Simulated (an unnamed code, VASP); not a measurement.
## Two plane-wave programs on Rb

```
Rb
1.0
    -2.57103    2.57103    3.34233
     2.57103   -2.57103    3.34233
     2.57103    2.57103   -3.34233
Rb
1
Direct
  0.00000 0.00000 0.00000
```

Alike in both runs: task single point; functional PBEsol; k mesh 14 × 14 × 14; occupations gaussian, width 0.15 eV; no spin polarisation.

|  | VASP | unnamed code |
| --- | --- | --- |
| version | VASP 6.6.1 | unnamed code |
| potentials or method | VASP PAW PBE potentials, release 64 (Rb_sv) | scalar-relativistic, plane waves, PAW |
| plane-wave cutoff (eV) | 520 | 420 |
| valence electrons in the cell | 9 | 9 |

```csv
,VASP,unnamed code,unnamed code less VASP
gap on the k mesh at the Fermi level (eV),none,none,-
pressure (GPa),-0.1,-0.1,0.00
```

VASP's potentials were made for PBE, not for PBEsol. A gap of «none» marks a metal or a gap that the smearing closes. The functional is the same, so the differences come from potentials, cutoffs and numerics.

Cost of the runs:

- unnamed code: 12 s of wall time on 1 thread of an Arm Neoverse V1, started by `dft run input.yaml --threads 1 --pin off --max-ram 2560MiB --backend cpu --events-out ev --progress --plain --runs-dir out`.

Each run was timed once on a shared host, so it is rough. A run may also have computed things that aren't shown. The unnamed code was a development build.
